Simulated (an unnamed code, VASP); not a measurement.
One calculation of WAu, two programs

INCAR

```
PREC = Accurate ; ENCUT = 600
EDIFF = 1E-7 ; ISMEAR = -1
SIGMA = 0.05 ; LREAL = False
LASPH = True ; NELM = 60
ALGO = Fast ; ISIF = 3
LWAVE = False ; LCHARG = False
GGA = PE ; IVDW = 12
IBRION = 2 ; NSW = 60
EDIFFG = -0.01
```

File KPOINTS:

```
regular mesh
0
Gamma
  8 8 8
```

File POSCAR:

```
WAu
1.0
    0.0000000000      2.7479792600      2.7479792600
    2.7479792600      0.0000000000      2.7479792600
    2.7479792600      2.7479792600      0.0000000000
W Au
1 1
Direct
    0.0000000000      0.0000000000      0.0000000000
    0.7500000000      0.7500000000      0.7500000000
```

The input input.yaml:

```yaml
crystal:
  lattice:
    - [0.0, 2.74797926, 2.74797926]
    - [2.74797926, 0.0, 2.74797926]
    - [2.74797926, 2.74797926, 0.0]
  atoms:
    - { symbol: W, position: [0.0, 0.0, 0.0] }
    - { symbol: Au, position: [0.75, 0.75, 0.75] }
hamiltonian:
  xc: pbe
  pseudopotentials: { kind: paw }
  dispersion: d3bj
kpoints:
  mp_grid: { grid: [8, 8, 8] }
scf:
  occupations: { method: fermi_dirac, width: 0.05 }
output:
  forces: true
  stress: true
  eigenvalues: true
  write_density: true
  write_potential: true
  elf: true
  volumetric_format: npy
relax:
  f_tol: 0.01
  max_steps: 40
  cell: { stress_tol: 0.05 }
```

Alike in both runs: task relaxation of cell and atoms; functional PBE; dispersion D3(BJ); k mesh 8 × 8 × 8; occupations fermi-dirac, width 0.05 eV; no spin polarisation.

|  | VASP | unnamed code |
| --- | --- | --- |
| version | VASP 6.6.1 | unnamed code |
| potentials or method | VASP PAW PBE potentials, release 64 (W_sv, Au) | unnamed-code PAW |
| plane-wave cutoff (eV) | 600 | 420 |
| valence electrons in the cell | 25 | 33 |

|  | VASP | unnamed code | unnamed code less VASP |
| --- | --- | --- | --- |
| gap on the k mesh at the Fermi level, each at its own relaxed structure (eV) | none | none | - |
| relaxed volume (Å³/atom) | 23.95 | 23.94 | -0.018 |
| relaxed cell length with the largest relative difference (Å) | 4.077 | 4.076 | -0.0010 |

A gap of «none» marks a metal or a gap that the smearing closes. VASP's potentials hold 25 valence electrons a cell and the unnamed code's 33, so a difference there can come from the potentials and not from the codes.

Neither program's run includes spin-orbit coupling. Noted on VASP's run: the volume moved by over 15 %. Noted on the unnamed code's run: the volume moved by over 15 %; the plane-wave basis is chosen anew once the cell has moved, so the energies of steps on either side of that aren't comparable.

Run times:

- unnamed code: 5.6 s of wall time on 2 threads of an Arm Neoverse V1, started by `dft run input.yaml --threads 2 --pin off --max-ram 5632MiB --backend cpu --events-out ev --progress --plain --runs-dir out`.

Each time is that of a single run on a host shared with other jobs, which can slow it. The unnamed code's time covers its whole relaxation, of 3 steps. The unnamed code was a development build. These times show the scale of the cost.
